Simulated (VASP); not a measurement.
# Ca2F (CdCl2 type) (R-3m) in VASP: a series of runs

Runs on Ca2F (CdCl2 type). Level: PBE. Tasks: single point.

Program: VASP 6.6.1. These are calculated values, not measurements. Logs are shortened: lines on timing, memory, paths and dates and some standing lists are left out, and cuts for length are marked.

### Step 1. The cell of the first run

Symmetry: R-3m, No. 166, trigonal system. The conventional cell has a = 3.747 Å, b = 3.747 Å, c = 19.203 Å, α = 90.00°, β = 90.00°, γ = 120.00°. Within 3.6 Å of F (site symmetry -3m) lie 6 Ca at 2.72 Å. Ca (site symmetry 3m) has 3 F at 2.72 Å within 3.6 Å.

### Step 2. Single point, PBE

File INCAR:

```
  ALGO = Normal
  EDIFF = 1E-6
  ENCUT = 600
  GGA = PE
  GGA_COMPAT = False
  ISIF = 2
  ISMEAR = -1
  LASPH = True
  LCHARG = False
  LREAL = False
  LWAVE = False
  NBANDS = 20
  NELM = 120
  PREC = Accurate
  SIGMA = 0.05
```

File KPOINTS:

```
k-points
0
Gamma
  11 11 11
```

File POSCAR:

```
Ca2F
1.0
    1.8735913108     -1.0817184477      6.4009522777
    0.0000000000      2.1634368953      6.4009522777
   -1.8735913108     -1.0817184477      6.4009522777
F Ca
1 2
Direct
    0.0000000000      0.0000000000      0.0000000000
    0.2475773360      0.2475773360      0.2475773360
    0.7524226640      0.7524226640      0.7524226640
```

Potentials or basis: VASP PAW PBE potentials, release 64 (F, Ca_sv).

Launch:

```bash
$ cat potpaw_PBE.64/F/POTCAR potpaw_PBE.64/Ca_sv/POTCAR > POTCAR
$ mpirun -np 1 vasp_std > vasp.out
```

OUTCAR:

```text
EDIFF = 1E-6
   ENCUT = 600
   GGA = PE
   ISIF = 2
   ISMEAR = -1
   LASPH = True
   LREAL = False
   NELM = 120
   PREC = Accurate

 ion  position               nearest neighbor table
   1  0.000  0.000  0.000-
   2  0.248  0.248  0.248-
   3  0.752  0.752  0.752-

  LATTYP: Found a trigonal (rhomboedric) cell.
 ALAT       =     6.7566744232
 COS(alpha) =     0.8462150847

  Lattice vectors:

 A1 = (   1.8735913108,  -1.0817184477,   6.4009522777)
 A2 = (   0.0000000000,   2.1634368953,   6.4009522777)
 A3 = (  -1.8735913108,  -1.0817184477,   6.4009522777)

Analysis of symmetry for initial positions (statically):
=====================================================================
 Subroutine PRICEL returns:
 Original cell was already a primitive cell.

 Routine SETGRP: Setting up the symmetry group for a
 trigonal (rhombohedral) supercell.

 Subroutine GETGRP returns: Found 12 space group operations
 (whereof 12 operations were pure point group operations)
 out of a pool of 12 trial point group operations.

The static configuration has the point symmetry D_3d.

Analysis of symmetry for dynamics (positions and initial velocities):
=====================================================================
 Subroutine PRICEL returns:
 Original cell was already a primitive cell.

 Routine SETGRP: Setting up the symmetry group for a
 trigonal (rhombohedral) supercell.

 Subroutine GETGRP returns: Found 12 space group operations
 (whereof 12 operations were pure point group operations)
 out of a pool of 12 trial point group operations.

The dynamic configuration has the point symmetry D_3d.

 Subroutine INISYM returns: Found 12 space group operations
 (whereof 12 operations are pure point group operations),
 and found     1 'primitive' translations

----------------------------------------------------------------------------------------

                                     Primitive cell

  volume of cell :      77.8368

  direct lattice vectors                    reciprocal lattice vectors
     1.873591311 -1.081718448  6.400952278     0.266867164 -0.154075829  0.052075585
     0.000000000  2.163436895  6.400952278     0.000000000  0.308151658  0.052075585
    -1.873591311 -1.081718448  6.400952278    -0.266867164 -0.154075829  0.052075585

  length of vectors
     6.756674423  6.756674423  6.756674423     0.312520897  0.312520897  0.312520897

  position of ions in fractional coordinates (direct lattice)
     0.000000000  0.000000000  0.000000000
     0.247577336  0.247577336  0.247577336
     0.752422664  0.752422664  0.752422664

  ion indices of the primitive-cell ions
   primitive index   ion index
                 1           1
                 2           2
                 3           3

----------------------------------------------------------------------------------------

 KPOINTS: k-points

Automatic generation of k-mesh.
 Grid dimensions read from file:
 generate k-points for:   11   11   11

 Generating k-lattice:

  Cartesian coordinates                     Fractional coordinates (reciprocal lattice)
     0.024260651 -0.014006894  0.004734144     0.090909091 -0.000000000 -0.000000000
     0.000000000  0.028013787  0.004734144    -0.000000000  0.090909091 -0.000000000
    -0.024260651 -0.014006894  0.004734144    -0.000000000 -0.000000000  0.090909091

  Length of vectors
     0.028410991  0.028410991  0.028410991

  Shift w.r.t. Gamma in fractional coordinates (k-lattice)
     0.000000000  0.000000000  0.000000000

 Subroutine IBZKPT returns following result:
 ===========================================

 Found    146 irreducible k-points:

 Following reciprocal coordinates:
            Coordinates               Weight
  0.000000  0.000000  0.000000      1.000000
  0.090909  0.000000  0.000000      6.000000
  0.181818 -0.000000  0.000000      6.000000
  0.272727 -0.000000  0.000000      6.000000
  0.363636 -0.000000 -0.000000      6.000000
  0.454545  0.000000  0.000000      6.000000
[... 16 lines left out ...]
 -0.272727  0.181818  0.000000     12.000000
 -0.181818  0.181818 -0.000000      6.000000
 [... further k-points ...]
   k-points           NKPTS =    146   k-points in BZ     NKDIM =    146   number of bands    NBANDS=     20
   number of dos      NEDOS =    301   number of ions     NIONS =      3
   total plane-waves  NPLWV = 157464
   dimension x,y,z NGX =    54 NGY =   54 NGZ =   54
   dimension x,y,z NGXF=   108 NGYF=  108 NGZF=  108
   ions per type =               1   2
   NGX,Y,Z   is equivalent  to a cutoff of  13.29, 13.29, 13.29 a.u.
   NGXF,Y,Z  is equivalent  to a cutoff of  26.57, 26.57, 26.57 a.u.
 SYSTEM =  unknown system
   PREC   = accura    normal or accurate (medium, high low for compatibility)
   ISTART =      0    job   : 0-new  1-cont  2-samecut
   ICHARG =      2    charge: 1-file 2-atom 10-const
   ISPIN  =      1    spin polarized calculation?
   LNONCOLLINEAR =      F non collinear calculations
   LSORBIT =      F    spin-orbit coupling
   LASPH  =      T    aspherical Exc in radial PAW
   ENCUT  =  600.0 eV  44.10 Ry    6.64 a.u.  13.49 13.49 13.49*2*pi/ulx,y,z
   NELM   =    120;   NELMIN=  2; NELMDL= -5     # of ELM steps
   EDIFF  = 0.1E-05   stopping-criterion for ELM
   LREAL  =      F    real-space projection
   EDIFFG = 0.1E-04   stopping-criterion for IOM
   NSW    =      0    number of steps for IOM
   IBRION =     -1    ionic relax: 0-MD 1-quasi-New 2-CG
   NFREE  =      0    steps in history (QN), initial steepest desc. (CG)
   ISIF   =      2    stress and relaxation
   ISYM   =      2    0-nonsym 1-usesym 2-fastsym
   POTIM  = 0.5000    time-step for ionic-motion
   TEBEG  =    0.0;   TEEND  =   0.0 temperature during run
   PSTRESS=    0.0 pullay stress
   NELECT =      27.0000    total number of electrons
   NUPDOWN=      -1.0000    fix difference up-down
   EMIN   =  10.00;   EMAX   =-10.00  energy-range for DOS
   EFERMI =   0.00;   METHOD = LEGACY
   ISMEAR =    -1;   SIGMA  =   0.05  broadening in eV -4-tet -1-fermi 0-gaus
   EFERMI_NEDOS =   21; number of points for ismear=-14 and -15
   IALGO  =     38    algorithm
   IMIX   =      4    mixing-type and parameters
     AMIX     =   0.40;   BMIX     =  1.00
     AMIX_MAG =   1.60;   BMIX_MAG =  1.00
  volume/ion in A,a.u.               =      25.95       175.09
  Fermi-wavevector in a.u.,A,eV,Ry     =   1.150273  2.173702 18.002264  1.323129
  Thomas-Fermi vector in A             =   2.286938
   LORBIT       =      0    0 simple, 1 ext, 2 COOP (PROOUT), +10 PAW based schemes
   GGA     = PE    functional components
   LHFCALC =     F    Hartree Fock is set to
   AEXX    =    0.0000 exact exchange contribution
   IVDW    =     0    specifies the selected vdW correction
   LEPSILON=     F    determine dielectric tensor
   LRPA    =     F    only Hartree local field effects (RPA)
 non-spin polarized calculation
  energy-cutoff  :      600.00
  volume of cell :       77.84
 maximum number of plane-waves:      2622
 NGX is ok and might be reduce to    54
   NGX = 27   NGY = 27   NGZ = 27

 number of electron      27.0000003 magnetization

 Free energy of the ion-electron system (eV)
  ---------------------------------------------------
  ext. energy  EPLUGINS =         0.00000000
  ---------------------------------------------------
  free energy    TOTEN  =       -10.46873761 eV

  energy without entropy =      -10.44463870  energy(sigma->0) =      -10.45668815

 E-fermi :   3.4338     XC(G=0):  -8.5108

 val. band max:        3.4313966519   @ k =  -0.2727   0.3636   0.1818
 cond. band min:       3.4386074200   @ k =   0.4545   0.3636   0.0909
 fundamental gap:      0.0072107681
 Fermi energy:         3.4338091462

 k-point     1 :       0.0000    0.0000    0.0000
  band No.  band energies     occupation
      1     -38.8816      2.00000
      2     -38.8640      2.00000
      3     -22.0470      2.00000
      4     -19.8592      2.00000
      5     -19.8128      2.00000
      6     -19.7903      2.00000
[... 12 lines left out ...]
     19       5.8218      0.00000
     20       5.8218      0.00000

 k-point     2 :       0.0909    0.0000    0.0000
  band No.  band energies     occupation
      1     -38.8800      2.00000
      2     -38.8631      2.00000
      3     -22.0436      2.00000
      4     -19.8730      2.00000
      5     -19.8145      2.00000
      6     -19.8025      2.00000
[... 12 lines left out ...]
     19       5.6842      0.00000
     20       5.9294      0.00000

 k-point     3 :       0.1818   -0.0000    0.0000
  band No.  band energies     occupation
      1     -38.8754      2.00000
      2     -38.8606      2.00000
      3     -22.0346      2.00000
      4     -19.8983      2.00000
      5     -19.8392      2.00000
      6     -19.8173      2.00000
[... 12 lines left out ...]
     19       5.7313      0.00000
     20       6.2280      0.00000

 k-point     4 :       0.2727   -0.0000    0.0000
  band No.  band energies     occupation
      1     -38.8691      2.00000
      2     -38.8576      2.00000
      3     -22.0235      2.00000
      4     -19.9160      2.00000
      5     -19.8836      2.00000
      6     -19.8269      2.00000
[... 12 lines left out ...]
     19       5.9423      0.00000
     20       6.4666      0.00000

 k-point     5 :       0.3636   -0.0000   -0.0000
  band No.  band energies     occupation
      1     -38.8627      2.00000
      2     -38.8555      2.00000
      3     -22.0138      2.00000
      4     -19.9247      2.00000
      5     -19.9170      2.00000
      6     -19.8416      2.00000
[... 12 lines left out ...]
     19       6.0700      0.00000
     20       6.7181      0.00000
[... 353 lines left out ...]
      6     -19.8811      2.00000
[... 12 lines left out ...]
     19       6.5303      0.00000
     20       6.7374      0.00000

 k-point    22 :      -0.3636    0.1818   -0.0000
  band No.  band energies     occupation
      1     -38.8570      2.00000
      2     -38.8538      2.00000
      3     -22.0048      2.00000
      4     -19.9332      2.00000
      5     -19.9015      2.00000
      6     -19.8776      2.00000
[... 12 lines left out ...]
     19       6.4410      0.00000
     20       6.7531      0.00000

 k-point    23 :      -0.2727    0.1818    0.0000
  band No.  band energies     occupation
      1     -38.8611      2.00000
      2     -38.8540      2.00000
      3     -22.0095      2.00000
      4     -19.9197      2.00000
      5     -19.9147      2.00000
      6     -19.8693      2.00000
[... 12 lines left out ...]
     19       6.2341      0.00000
     20       6.5207      0.00000

 k-point    24 :      -0.1818    0.1818   -0.0000
  band No.  band energies     occupation
      1     -38.8664      2.00000
      2     -38.8558      2.00000
      3     -22.0179      2.00000
      4     -19.9226      2.00000
      5     -19.8918      2.00000
      6     -19.8447      2.00000
[... 12 lines left out ...]
     19       6.0700      0.00000
     20       6.3620      0.00000

 [... further k-points ...]

------------------------ aborting loop because EDIFF is reached ----------------------------------------

  FORCE on cell =-STRESS in cart. coord.  units (eV):
  Direction    XX          YY          ZZ          XY          YZ          ZX
  --------------------------------------------------------------------------------------
  -------------------------------------------------------------------------------------
  Total       -0.0024562     -0.0024562     -0.0081697      0.0000000      0.0000000     -0.0000000
  in kB       -0.0505587     -0.0505587     -0.1681642      0.0000000      0.0000000     -0.0000000
  external PRESSURE =      -0.0897605 kB  Pullay stress =       0.0000000 kB

 VOLUME and BASIS-vectors are now :
 -----------------------------------------------------------------------------
  energy-cutoff  :      600.00
  volume of cell :       77.84
      direct lattice vectors                 reciprocal lattice vectors
     1.873591311 -1.081718448  6.400952278     0.266867164 -0.154075829  0.052075585
     0.000000000  2.163436895  6.400952278     0.000000000  0.308151658  0.052075585
    -1.873591311 -1.081718448  6.400952278    -0.266867164 -0.154075829  0.052075585

 POSITION                                       TOTAL-FORCE (eV/Angst)
 -----------------------------------------------------------------------------------
      0.00000      0.00000      0.00000         0.000000     -0.000000      0.000000
      0.00000     -0.00000      4.75419         0.000000      0.000000     -0.004515
      0.00000     -0.00000     14.44866         0.000000     -0.000000      0.004515
 -----------------------------------------------------------------------------------
    total drift:                               -0.000000      0.000000     -0.000000

  FREE ENERGIE OF THE ION-ELECTRON SYSTEM (eV)
  ---------------------------------------------------
  free  energy   TOTEN  =       -10.4687376054 eV

  energy  without entropy=      -10.4446387000  energy(sigma->0) =      -10.45668815
```

Wall time 17 min (1 thread of Oxide Virtual Turin-like, shared host); peak memory 0.52 GiB.

What came out:

```
Free energy            : -10.4687 eV
Pressure               : 0.0 GPa
Largest force          : 0.005 eV/Å
Band gap on the k mesh : zero (an odd number of electrons rules out a gap without spin polarisation)
```

Forces on the atoms (eV/Å):
```
F    0.000  0.000  0.000
Ca   0.000  0.000 -0.005
Ca   0.000  0.000  0.005
```

Levels at points of the mesh, in eV from the Fermi level:
```tsv
k point	band 12	band 13	band 14	band 15	band 16	band 17
(0.00, 0.00, 0.00)	-6.89	-3.65	-0.47	0.88	1.75	2.05
```

### Step 3. Single point, PBE

File INCAR:

```
SYSTEM = Ca2F
PREC = Accurate ; ENCUT = 600
EDIFF = 1E-6 ; ISMEAR = -1
SIGMA = 0.05 ; LREAL = .FALSE.
LASPH = .TRUE. ; NELM = 120
ALGO = Normal ; ISIF = 2
LWAVE = .FALSE. ; LCHARG = .FALSE.
GGA = PE ; NBANDS = 20
GGA_COMPAT = .FALSE.
```

File KPOINTS:

```
regular mesh
0
G
  11 11 11
  0 0 0
```

POSCAR is that of step 2.

Potentials or basis: VASP PAW PBE potentials, release 64 (F, Ca_sv).

Launch:

```bash
$ cat potpaw_PBE.64/F/POTCAR potpaw_PBE.64/Ca_sv/POTCAR > POTCAR
$ mpirun -np 1 vasp_std > vasp.out
```

Wall time 18 min (1 thread of Oxide Virtual Turin-like, shared host); peak memory 0.52 GiB.

It converged, with:

- Free energy: -10.4687 eV
- Pressure: 0.0 GPa
- Largest force: 0.005 eV/Å
- Band gap on the k mesh: zero (an odd number of electrons rules out a gap without spin polarisation)

Forces on the atoms (eV/Å):
```
F    0.000  0.000  0.000
Ca   0.000  0.000 -0.005
Ca   0.000  0.000  0.005
```

Levels at points of the mesh, in eV from the Fermi level:
```tsv
k point	band 10	band 11	band 12	band 13	band 14	band 15	band 16	band 17	band 18	band 19
(0.00, 0.00, 0.00)	-7.27	-6.89	-6.89	-3.65	-0.47	0.88	1.75	2.05	2.05	2.39
```
